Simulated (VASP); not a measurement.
A run of VASP 6.6.1:

File INCAR:

```
  PREC = Accurate
  ENCUT = 400
  EDIFF = 1E-6
  ISMEAR = 0
  SIGMA = 0.04
  LREAL = F
  LASPH = T
  NELM = 120
  ALGO = Normal
  ISIF = 2
  LWAVE = F
  LCHARG = F
  LDIPOL = T
  IDIPOL = 3
  DIPOL = 0.5 0.5 0.419
  GGA = PE
  IVDW = 13
  NBANDS = 43
  GGA_COMPAT = F
  NELMDL = -8
```

KPOINTS

```
regular mesh
0
Gamma
  6 6 1
```

The input POSCAR:

```
HfS2
1.0
    0.0000000000      6.3428108485      0.0000000000
   -5.4930353262     -3.1714054242      0.0000000000
    0.0000000000      0.0000000000     21.0800000000
S Hf
6 3
Direct
    0.6666666667      0.6666666667      0.3515146222
    0.3333335051      0.9999996141      0.3514540982
    1.0000001743      0.3333330456      0.3512722501
    0.3329061690      0.3331042382      0.4874625745
    1.0002287300      0.6664677915      0.4874626545
    0.6668654644      1.0004274654      0.4874627690
    0.3330024376      0.6664650278      0.4193945477
    0.0001295425      0.0003308198      0.4193944636
    0.6668683828      0.3332035787      0.4193942645
```

Potentials or basis: VASP PAW PBE potentials, release 64 (S, Hf_pv).

Run with:

```bash
$ cat potpaw_PBE.64/S/POTCAR potpaw_PBE.64/Hf_pv/POTCAR > POTCAR
$ mpirun -np 1 vasp_std > vasp.out
```

Hardware: 1 thread of Intel(R) Xeon(R) Platinum 8488C (Sapphire Rapids) (shared host).

Task: How long does it take, and how much memory?

Result: Run time: 5 min on 1 thread of Intel(R) Xeon(R) Platinum 8488C (Sapphire Rapids), on a shared host, peak memory 0.57 GiB. Counts: scf iterations 29, k points 8.
